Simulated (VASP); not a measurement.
Wanted: the native input for a VASP 6.6.1 run.

* Task: relaxation of cell and atoms
* Functional: LDA
* Potentials or basis: VASP PAW LDA potentials, release 64 (Ti_sv, N)
* Cutoff: 600 eV
* k mesh: 8 × 8 × 8
* Occupations: gaussian, width 0.1 eV
* Spin: no spin polarisation
* Dipole correction: no
* Further INCAR settings: ALGO = Normal; EDIFF = 1e-07; IBRION = 2; EDIFFG = -0.05; NSW = 100; ISIF = 3

The structure of TiN lies in POSCAR:

```
TiN
1.0
    0.0000000000      2.1050000000      2.1050000000
    2.1050000000      0.0000000000      2.1050000000
    2.1050000000      2.1050000000      0.0000000000
Ti N
1 1
Direct
    0.0000000000      0.0000000000      0.0000000000
    0.5000000000      0.5000000000      0.5000000000
```

One way to write it, as run:

INCAR

```
SYSTEM = TiN
PREC = Accurate
ENCUT = 600
EDIFF = 1E-7
ISMEAR = 0
SIGMA = 0.1
LREAL = .FALSE.
LASPH = .TRUE.
NELM = 120
ALGO = Normal
ISIF = 3
LWAVE = .FALSE.
LCHARG = .FALSE.
GGA = CA
IBRION = 2
NSW = 100
EDIFFG = -0.05
GGA_COMPAT = .FALSE.
NELMIN = 4
```

KPOINTS

```
Automatic mesh
0
G
  8 8 8
  0 0 0
```

Potentials or basis: VASP PAW LDA potentials, release 64 (Ti_sv, N).

Run with:

```bash
$ cat potpaw_LDA.64/Ti_sv/POTCAR potpaw_LDA.64/N/POTCAR > POTCAR
$ mpirun -np 1 vasp_std > vasp.out
```

It gave:

```json
{
 "Relaxed volume": "9.11 Å³/atom",
 "Relaxed cell": "a = 2.954 Å, b = 2.954 Å, c = 2.954 Å, α = 60.00°, β = 60.00°, γ = 60.00°",
 "Space group after relaxing (to 0.1 Å)": "Fm-3m (No. 225)",
 "Energy gained by relaxing": "5.0 meV/atom",
 "Ionic steps": "3",
 "Pressure after relaxing": "-0.1 GPa",
 "Band gap on the k mesh": "zero (an odd number of electrons rules out a gap without spin polarisation)"
}
```

Caveat: an odd number of electrons without spin polarisation forces a metal; a magnetic or distorted state may lie lower.

It took 13 s on 1 thread of Intel Xeon 8481C (shared host), peak memory 0.14 GiB.
